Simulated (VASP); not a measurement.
# NaHfO (P4/mmm) in VASP: a series of runs

NaHfO is run at these levels: PBE; tasks: single point.

Everything below comes from runs of VASP 6.6.1. Logs are shortened: lines on timing, memory, paths and dates and some standing lists are left out, and cuts for length are marked.

## (1) The cell of the first run

Symmetry: P4/mmm, No. 123, tetragonal system. The conventional cell has a = 3.043 Å, b = 3.043 Å, c = 5.814 Å, α = 90.00°, β = 90.00°, γ = 90.00°. Na (site symmetry 4/mmm) has 4 O at 2.15 Å and 2 Hf at 2.91 Å and 4 Na at 3.04 Å within 3.1 Å. Within 3.8 Å of Hf (site symmetry 4/mmm) lie 2 Na at 2.91 Å and 4 Hf at 3.04 Å and 8 O at 3.62 Å. O (site symmetry 4/mmm) has 4 Na at 2.15 Å within 2.8 Å.

## (2) Single point, PBE

INCAR reads:

```
PREC = Accurate
ENCUT = 520
EDIFF = 1E-6
ISMEAR = 0
SIGMA = 0.2
LREAL = F
LASPH = T
NELM = 80
ALGO = Normal
ISIF = 2
LWAVE = F
LCHARG = T
GGA = PE
LELF = T
LVHAR = T
NBANDS = 32
```

KPOINTS reads:

```
regular mesh
0
Gamma
  8 4 4
```

POSCAR reads:

```
NaHfO
1.0
   -3.0425645546      0.0000000000      0.0000000000
    0.0000000000      0.0000000000     -5.8143369907
    0.0000000000     -6.0851291091      0.0000000000
Na Hf O
2 2 2
Direct
    0.5000000000      0.5000000000      0.7500000000
    0.5000000000      0.5000000000      0.2500000000
    0.5000000000      0.0000000000      0.7500000000
    0.5000000000      0.0000000000      0.2500000000
    0.0000000000      0.5000000000      1.0000000000
    0.0000000000      0.5000000000      0.5000000000
```

Potentials or basis: VASP PAW PBE potentials, release 64 (Na_pv, Hf_pv, O).

Started as:

```sh
> cat potpaw_PBE.64/Na_pv/POTCAR potpaw_PBE.64/Hf_pv/POTCAR potpaw_PBE.64/O/POTCAR > POTCAR
> mpirun -np 1 vasp_std > vasp.out
```

OUTCAR:

```text
PREC = Accurate
   ENCUT = 520
   EDIFF = 1E-6
   ISMEAR = 0
   LREAL = F
   LASPH = T
   NELM = 80
   ISIF = 2
   GGA = PE

 ion  position               nearest neighbor table
   1  0.500  0.500  0.750-   5 2.15   6 2.15   5 2.15   6 2.15   3 2.91   3 2.91
   2  0.500  0.500  0.250-   5 2.15   6 2.15   5 2.15   6 2.15   4 2.91   4 2.91
   3  0.500  0.000  0.750-   1 2.91   1 2.91   4 3.04   4 3.04
   4  0.500  0.000  0.250-   2 2.91   2 2.91   3 3.04   3 3.04
   5  0.000  0.500  0.000-   1 2.15   2 2.15   1 2.15   2 2.15
   6  0.000  0.500  0.500-   1 2.15   2 2.15   1 2.15   2 2.15

  LATTYP: Found a simple orthorhombic cell.
 ALAT       =     3.0425645546
 B/A-ratio  =     1.9109987270
 C/A-ratio  =     2.0000000000

  Lattice vectors:

 A1 = (  -3.0425645546,   0.0000000000,   0.0000000000)
 A2 = (   0.0000000000,   0.0000000000,  -5.8143369907)
 A3 = (   0.0000000000,  -6.0851291091,   0.0000000000)

Analysis of symmetry for initial positions (statically):
=====================================================================
 Subroutine PRICEL returns following result:

  LATTYP: Found a simple tetragonal cell.
 ALAT       =     3.0425645546
 C/A-ratio  =     1.9109987270

  Lattice vectors:

 A1 = (   3.0425645546,   0.0000000000,   0.0000000000)
 A2 = (   0.0000000000,  -3.0425645545,   0.0000000000)
 A3 = (   0.0000000000,   0.0000000000,  -5.8143369907)

   2 primitive cells build up your supercell.

 Routine SETGRP: Setting up the symmetry group for a
 simple orthorhombic supercell.

 Subroutine GETGRP returns: Found  8 space group operations
 (whereof  8 operations were pure point group operations)
 out of a pool of  8 trial point group operations.

The static configuration has the point symmetry D_2h.

Analysis of symmetry for dynamics (positions and initial velocities):
=====================================================================
 Subroutine PRICEL returns following result:

  LATTYP: Found a simple tetragonal cell.
 ALAT       =     3.0425645546
 C/A-ratio  =     1.9109987270

  Lattice vectors:

 A1 = (   3.0425645546,   0.0000000000,   0.0000000000)
 A2 = (   0.0000000000,  -3.0425645545,   0.0000000000)
 A3 = (   0.0000000000,   0.0000000000,  -5.8143369907)

   2 primitive cells build up your supercell.

 Routine SETGRP: Setting up the symmetry group for a
 simple orthorhombic supercell.

 Subroutine GETGRP returns: Found  8 space group operations
 (whereof  8 operations were pure point group operations)
 out of a pool of  8 trial point group operations.

The dynamic configuration has the point symmetry D_2h.

 Subroutine INISYM returns: Found  8 space group operations
 (whereof  8 operations are pure point group operations),
 and found     2 'primitive' translations

----------------------------------------------------------------------------------------

                                     Primitive cell

  volume of cell :      53.8245

  direct lattice vectors                    reciprocal lattice vectors
     3.042564555  0.000000000  0.000000000     0.328670101  0.000000000  0.000000000
     0.000000000 -3.042564555  0.000000000     0.000000000 -0.328670101  0.000000000
     0.000000000  0.000000000 -5.814336991     0.000000000  0.000000000 -0.171988655

  length of vectors
     3.042564555  3.042564555  5.814336991     0.328670101  0.328670101  0.171988655

  position of ions in fractional coordinates (direct lattice)
     0.500000000  0.500000000  0.500000000
     0.500000000  0.500000000  0.000000000
     0.000000000  0.000000000  0.500000000

  ion indices of the primitive-cell ions
   primitive index   ion index
                 1           1
                 2           3
                 3           5

----------------------------------------------------------------------------------------

 KPOINTS: regular mesh

Automatic generation of k-mesh.
 Grid dimensions read from file:
 generate k-points for:    8    4    4

 Generating k-lattice:

  Cartesian coordinates                     Fractional coordinates (reciprocal lattice)
    -0.041083763  0.000000000  0.000000000     0.125000000  0.000000000  0.000000000
     0.000000000  0.000000000 -0.042997164     0.000000000  0.250000000  0.000000000
     0.000000000 -0.041083763  0.000000000     0.000000000  0.000000000  0.250000000

  Length of vectors
     0.041083763  0.042997164  0.041083763

  Shift w.r.t. Gamma in fractional coordinates (k-lattice)
     0.000000000  0.000000000  0.000000000

 Subroutine IBZKPT returns following result:
 ===========================================

 Found     45 irreducible k-points:

 Following reciprocal coordinates:
            Coordinates               Weight
  0.000000  0.000000  0.000000      1.000000
  0.125000  0.000000  0.000000      2.000000
  0.250000  0.000000  0.000000      2.000000
  0.375000  0.000000  0.000000      2.000000
  0.500000  0.000000  0.000000      1.000000
  0.000000  0.250000  0.000000      2.000000
[... 16 lines left out ...]
  0.250000  0.250000  0.250000      8.000000
  0.375000  0.250000  0.250000      8.000000
 [... further k-points ...]
   k-points           NKPTS =     45   k-points in BZ     NKDIM =     45   number of bands    NBANDS=     32
   number of dos      NEDOS =    301   number of ions     NIONS =      6
   total plane-waves  NPLWV =  55296
   dimension x,y,z NGX =    24 NGY =   48 NGZ =   48
   dimension x,y,z NGXF=    48 NGYF=   96 NGZF=   96
   ions per type =               2   2   2
   NGX,Y,Z   is equivalent  to a cutoff of  13.11, 13.72, 13.11 a.u.
   NGXF,Y,Z  is equivalent  to a cutoff of  26.23, 27.45, 26.23 a.u.
 SYSTEM =  unknown system
   PREC   = accura    normal or accurate (medium, high low for compatibility)
   ISTART =      0    job   : 0-new  1-cont  2-samecut
   ICHARG =      2    charge: 1-file 2-atom 10-const
   ISPIN  =      1    spin polarized calculation?
   LNONCOLLINEAR =      F non collinear calculations
   LSORBIT =      F    spin-orbit coupling
   LASPH  =      T    aspherical Exc in radial PAW
   ENCUT  =  520.0 eV  38.22 Ry    6.18 a.u.   5.66 10.81 11.31*2*pi/ulx,y,z
   NELM   =     80;   NELMIN=  2; NELMDL= -5     # of ELM steps
   EDIFF  = 0.1E-05   stopping-criterion for ELM
   LREAL  =      F    real-space projection
   EDIFFG = 0.1E-04   stopping-criterion for IOM
   NSW    =      0    number of steps for IOM
   IBRION =     -1    ionic relax: 0-MD 1-quasi-New 2-CG
   NFREE  =      0    steps in history (QN), initial steepest desc. (CG)
   ISIF   =      2    stress and relaxation
   ISYM   =      2    0-nonsym 1-usesym 2-fastsym
   POTIM  = 0.5000    time-step for ionic-motion
   TEBEG  =    0.0;   TEEND  =   0.0 temperature during run
   PSTRESS=    0.0 pullay stress
   NELECT =      46.0000    total number of electrons
   NUPDOWN=      -1.0000    fix difference up-down
   EMIN   =  10.00;   EMAX   =-10.00  energy-range for DOS
   EFERMI =   0.00;   METHOD = LEGACY
   ISMEAR =     0;   SIGMA  =   0.20  broadening in eV -4-tet -1-fermi 0-gaus
   EFERMI_NEDOS =   21; number of points for ismear=-14 and -15
   IALGO  =     38    algorithm
   IMIX   =      4    mixing-type and parameters
     AMIX     =   0.40;   BMIX     =  1.00
     AMIX_MAG =   1.60;   BMIX_MAG =  1.00
  volume/ion in A,a.u.               =      17.94       121.08
  Fermi-wavevector in a.u.,A,eV,Ry     =   1.233079  2.330181 20.687433  1.520483
  Thomas-Fermi vector in A             =   2.367823
   LORBIT       =      0    0 simple, 1 ext, 2 COOP (PROOUT), +10 PAW based schemes
   GGA     = PE    functional components
   LHFCALC =     F    Hartree Fock is set to
   AEXX    =    0.0000 exact exchange contribution
   IVDW    =     0    specifies the selected vdW correction
   LEPSILON=     F    determine dielectric tensor
   LRPA    =     F    only Hartree local field effects (RPA)
 non-spin polarized calculation
 Gauss-broadening in eV      SIGMA  =   0.20
  energy-cutoff  :      520.00
  volume of cell :      107.65
 maximum number of plane-waves:      2936
 NGX is ok and might be reduce to    24

 number of electron      46.0000005 magnetization

 Free energy of the ion-electron system (eV)
  ---------------------------------------------------
  ext. energy  EPLUGINS =         0.00000000
  ---------------------------------------------------
  free energy    TOTEN  =       -30.18058091 eV

  energy without entropy =      -30.08881572  energy(sigma->0) =      -30.13469832

 E-fermi :   2.3838     XC(G=0):  -9.7977

 val. band max:        2.3763773506   @ k =   0.3750   0.2500   0.2500
 cond. band min:       2.3876140039   @ k =   0.0000   0.5000   0.5000
 fundamental gap:      0.0112366533
 Fermi energy:         2.3837570506

 k-point     1 :       0.0000    0.0000    0.0000
  band No.  band energies     occupation
      1     -29.7884      2.00000
      2     -29.7277      2.00000
      3     -29.4504      2.00000
      4     -28.8680      2.00000
      5     -28.8680      2.00000
      6     -28.8177      2.00000
[... 24 lines left out ...]
     31       5.8895      0.00000
     32       6.0136      0.00000

 k-point     2 :       0.1250    0.0000    0.0000
  band No.  band energies     occupation
      1     -29.7796      2.00000
      2     -29.7194      2.00000
      3     -29.4400      2.00000
      4     -28.9568      2.00000
      5     -28.9030      2.00000
      6     -28.8607      2.00000
[... 24 lines left out ...]
     31       5.5932      0.00000
     32       6.6215      0.00000

 k-point     3 :       0.2500    0.0000    0.0000
  band No.  band energies     occupation
      1     -29.7582      2.00000
      2     -29.6993      2.00000
      3     -29.4148      2.00000
      4     -29.1661      2.00000
      5     -29.1044      2.00000
      6     -28.8429      2.00000
[... 24 lines left out ...]
     31       5.9217      0.00000
     32       6.5992      0.00000

 k-point     4 :       0.3750    0.0000    0.0000
  band No.  band energies     occupation
      1     -29.7367      2.00000
      2     -29.6790      2.00000
      3     -29.3893      2.00000
      4     -29.3685      2.00000
      5     -29.2996      2.00000
      6     -28.8251      2.00000
[... 24 lines left out ...]
     31       5.8186      0.00000
     32       7.0084      0.00000

 k-point     5 :       0.5000    0.0000    0.0000
  band No.  band energies     occupation
      1     -29.7277      2.00000
      2     -29.6705      2.00000
      3     -29.4504      2.00000
      4     -29.3787      2.00000
      5     -29.3787      2.00000
      6     -28.8177      2.00000
[... 584 lines left out ...]
     31       5.8287      0.00000
     32       6.1095      0.00000

 k-point    22 :       0.1250    0.2500    0.2500
  band No.  band energies     occupation
      1     -29.7697      2.00000
      2     -29.7272      2.00000
      3     -29.3585      2.00000
      4     -28.9525      2.00000
      5     -28.9454      2.00000
      6     -28.9109      2.00000
[... 24 lines left out ...]
     31       5.1736      0.00000
     32       6.3141      0.00000

 k-point    23 :       0.2500    0.2500    0.2500
  band No.  band energies     occupation
      1     -29.7485      2.00000
      2     -29.7068      2.00000
      3     -29.3343      2.00000
      4     -29.1572      2.00000
      5     -29.1134      2.00000
      6     -28.9299      2.00000
[... 24 lines left out ...]
     31       5.2886      0.00000
     32       5.3005      0.00000

 k-point    24 :       0.3750    0.2500    0.2500
  band No.  band energies     occupation
      1     -29.7272      2.00000
      2     -29.6864      2.00000
      3     -29.3585      2.00000
      4     -29.3130      2.00000
      5     -29.3064      2.00000
      6     -28.9109      2.00000
[... 24 lines left out ...]
     31       5.4423      0.00000
     32       5.4555      0.00000

 [... further k-points ...]

------------------------ aborting loop because EDIFF is reached ----------------------------------------

  FORCE on cell =-STRESS in cart. coord.  units (eV):
  Direction    XX          YY          ZZ          XY          YZ          ZX
  --------------------------------------------------------------------------------------
  -------------------------------------------------------------------------------------
  Total       -0.1219660     -0.1219702      0.0865724      0.0000000      0.0000000      0.0000000
  in kB       -1.8152631     -1.8153260      1.2884870      0.0000000      0.0000000      0.0000000
  external PRESSURE =      -0.7807007 kB  Pullay stress =       0.0000000 kB

 VOLUME and BASIS-vectors are now :
 -----------------------------------------------------------------------------
  energy-cutoff  :      520.00
  volume of cell :      107.65
      direct lattice vectors                 reciprocal lattice vectors
    -3.042564555  0.000000000  0.000000000    -0.328670101  0.000000000  0.000000000
     0.000000000  0.000000000 -5.814336991     0.000000000  0.000000000 -0.171988655
     0.000000000 -6.085129109  0.000000000     0.000000000 -0.164335051  0.000000000

 POSITION                                       TOTAL-FORCE (eV/Angst)
 -----------------------------------------------------------------------------------
     -1.52128     -4.56385     -2.90717        -0.000000      0.000000     -0.000000
     -1.52128     -1.52128     -2.90717        -0.000000      0.000000     -0.000000
     -1.52128     -4.56385      0.00000         0.000000      0.000000      0.000000
     -1.52128     -1.52128      0.00000         0.000000     -0.000000      0.000000
      0.00000      0.00000     -2.90717        -0.000000      0.000000      0.000000
      0.00000     -3.04256     -2.90717        -0.000000     -0.000000      0.000000
 -----------------------------------------------------------------------------------
    total drift:                               -0.000000      0.000000     -0.000000

  FREE ENERGIE OF THE ION-ELECTRON SYSTEM (eV)
  ---------------------------------------------------
  free  energy   TOTEN  =       -30.1805809121 eV

  energy  without entropy=      -30.0888157186  energy(sigma->0) =      -30.13469832
```

Wall time 2.4 min (1 thread of Intel Xeon Platinum 8259CL at 2.50GHz (Skylake/Cascade Lake), shared host); peak memory 0.31 GiB.

What came out:

```yaml
Free_energy: -30.1806 eV
Pressure: -0.1 GPa
Band_gap_on_the_k_mesh: zero (bands 23 and 24 overlap by 1.26 eV)
```

Stress tensor (GPa, compression positive):
```
-0.18  0.00  0.00
 0.00 -0.18  0.00
 0.00  0.00  0.13
```

Caveat: spin-orbit coupling is left out, which moves the levels of the heavy elements.

## (3) Single point, PBE

INCAR reads:

```
PREC     = Accurate       # precision mode
ENCUT    = 520            # plane-wave cutoff, eV
EDIFF    = 1E-7           # SCF threshold, eV
ISMEAR   = 0              # smearing method
SIGMA    = 0.1            # smearing width, eV
LREAL    = F              # projectors in reciprocal space
LASPH    = T              # aspherical terms in the spheres
NELM     = 80             # most SCF steps
ALGO     = Normal         # electronic algorithm
ISIF     = 2              # what is computed and relaxed
LWAVE    = F              # write WAVECAR
LCHARG   = F              # write CHGCAR
GGA      = PE             # functional
NBANDS   = 18             # bands
```

KPOINTS reads:

```
regular mesh
0
Gamma
  16 16 8
```

POSCAR reads:

```
NaHfO
1.0
    3.0425645546      0.0000000000      0.0000000000
    0.0000000000      3.0425645546      0.0000000000
    0.0000000000      0.0000000000      5.8143369907
Na Hf O
1 1 1
Direct
    0.5000000000      0.5000000000      0.5000000000
    0.5000000000      0.5000000000      0.0000000000
    0.0000000000      0.0000000000      0.5000000000
```

Potentials or basis: VASP PAW PBE potentials, release 64 (Na_pv, Hf_pv, O).

Started as:

```sh
> cat potpaw_PBE.64/Na_pv/POTCAR potpaw_PBE.64/Hf_pv/POTCAR potpaw_PBE.64/O/POTCAR > POTCAR
> mpirun -np 1 vasp_std > vasp.out
```

OUTCAR:

```text
PREC = Accurate
   ENCUT = 520
   EDIFF = 1E-7
   ISMEAR = 0
   LREAL = F
   LASPH = T
   NELM = 80
   ISIF = 2
   GGA = PE

 ion  position               nearest neighbor table
   1  0.500  0.500  0.500-   3 2.15   3 2.15   3 2.15   3 2.15   2 2.91   2 2.91
   2  0.500  0.500  0.000-   1 2.91   1 2.91
   3  0.000  0.000  0.500-   1 2.15   1 2.15   1 2.15   1 2.15

  LATTYP: Found a simple tetragonal cell.
 ALAT       =     3.0425645546
 C/A-ratio  =     1.9109987270

  Lattice vectors:

[... 677 lines left out ...]
      5     -19.3188      2.00000
      6     -19.0127      2.00000
[... 10 lines left out ...]
     17       8.0573      0.00000
     18       9.9633      0.00000

 [... further k-points ...]
[... 5 lines left out ...]
  --------------------------------------------------------------------------------------
  -------------------------------------------------------------------------------------
  Total        0.0120029      0.0120029     -0.0269087      0.0000000     -0.0000000     -0.0000000
  in kB        0.3572868      0.3572868     -0.8009839      0.0000000     -0.0000000     -0.0000000
  external PRESSURE =      -0.0288034 kB  Pullay stress =       0.0000000 kB

 VOLUME and BASIS-vectors are now :
 -----------------------------------------------------------------------------
  energy-cutoff  :      520.00
  volume of cell :       53.82
      direct lattice vectors                 reciprocal lattice vectors
     3.042564555  0.000000000  0.000000000     0.328670101  0.000000000  0.000000000
     0.000000000  3.042564555  0.000000000     0.000000000  0.328670101  0.000000000
     0.000000000  0.000000000  5.814336991     0.000000000  0.000000000  0.171988655

 POSITION                                       TOTAL-FORCE (eV/Angst)
 -----------------------------------------------------------------------------------
      1.52128      1.52128      2.90717         0.000000      0.000000      0.000000
      1.52128      1.52128      0.00000         0.000000      0.000000      0.000000
      0.00000      0.00000      2.90717         0.000000      0.000000      0.000000
 -----------------------------------------------------------------------------------
    total drift:                                0.000000     -0.000000     -0.000000

  FREE ENERGIE OF THE ION-ELECTRON SYSTEM (eV)
  ---------------------------------------------------
  free  energy   TOTEN  =       -15.0913444790 eV

  energy  without entropy=      -15.0823426675  energy(sigma->0) =      -15.08684357
```

It took 2.5 min on 1 thread of Intel Xeon Platinum 8259CL at 2.50GHz (Skylake/Cascade Lake), shared host; peak memory 0.35 GiB.

What came out:

* Free energy: -15.0913 eV
* Pressure: 0.0 GPa
* Band gap on the k mesh: zero (an odd number of electrons rules out a gap without spin polarisation)

Stress tensor (GPa, compression positive):
```
 0.04  0.00  0.00
 0.00  0.04  0.00
 0.00  0.00 -0.08
```

Levels at points of the mesh, in eV from the Fermi level:
```tsv
k point	band 9	band 10	band 11	band 12	band 13	band 14	band 15	band 16
(0.00, 0.00, 0.00)	-2.66	-1.37	-0.44	-0.44	-0.38	3.04	3.04	3.61
(0.50, 0.00, 0.00)	-2.61	-1.59	-0.57	0.44	1.05	1.06	2.47	3.50
(0.50, 0.50, 0.00)	-1.89	-1.89	-1.20	-0.07	-0.07	1.22	5.33	5.33
(0.00, 0.00, 0.50)	-1.86	-1.37	-0.46	-0.46	1.07	1.14	3.13	3.13
(0.50, 0.00, 0.50)	-2.11	-2.10	-0.97	-0.56	0.67	2.05	2.45	3.50
(0.50, 0.50, 0.50)	-2.09	-2.09	-0.58	0.46	0.46	1.57	4.73	4.73
```

Caveat: spin-orbit coupling is left out, which moves the levels of the heavy elements.
